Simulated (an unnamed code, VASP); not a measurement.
**ScGaTeSe2 in VASP and in the unnamed code**

```xyz
5
Lattice="5.1474 0.0000 0.0000 0.0000 5.1474 0.0000 0.0000 0.0000 4.9691" Properties=species:S:1:pos:R:3 pbc="T T T"
Sc    0.0000    0.0000    0.0000
Ga    2.5737    2.5737    0.0000
Te    2.5737    2.5737    2.4846
Se    2.5737    0.0000    2.4846
Se    0.0000    2.5737    2.4846
```

Change from the starting cell: species swapped into the ErBPd2Rh type (P4/mmm, No. 123).

Alike in both runs: task relaxation of cell and atoms; functional PBE; k mesh 4 × 4 × 4; occupations gaussian, width 0.1 eV; no spin polarisation.

```csv
,VASP,unnamed code
version,VASP 6.6.1,unnamed code
potentials or method,"VASP PAW PBE potentials, release 64 (Sc_sv, Ga_d, Te, Se), cutoff 600 eV","scalar-relativistic, plane waves, PAW"
valence electrons in the cell,42,72
```

|  | VASP | unnamed code | unnamed code less VASP |
| --- | --- | --- | --- |
| gap on the k mesh at the Fermi level, each at its own relaxed structure (eV) | none | none | - |
| relaxed volume (Å³/atom) | 30.62 | 30.53 | -0.095 |
| relaxed length of the cell vector where the two differ most in proportion (Å) | 5.467 | 5.459 | -0.0077 |

A gap of «none» marks a metal or a gap that the smearing closes. VASP's potentials hold 42 valence electrons a cell and the unnamed code's 72, so a difference there can come from the potentials and not from the codes.

Neither program's run includes spin-orbit coupling. Noted on VASP's run: the volume moved by over 15 %.

Cost of the runs:

|  | VASP | unnamed code |
| --- | --- | --- |
| wall time | not given | 43 s |
| run on | 1 core | 1 thread |
| processor | Intel Xeon 8259CL | Intel Xeon at 2.7 GHz |
| launch command | `mpirun -np 1 vasp_std > vasp.out` | `dft run input.yaml --threads 1 --pin off --max-ram 2560MiB --backend cpu --events-out ev --progress --plain --runs-dir out` |

Each run was timed once on a host shared with other jobs, which can slow it. The unnamed code's time covers its whole relaxation, of 5 steps. The unnamed code was a development build. These times show the scale of the cost.
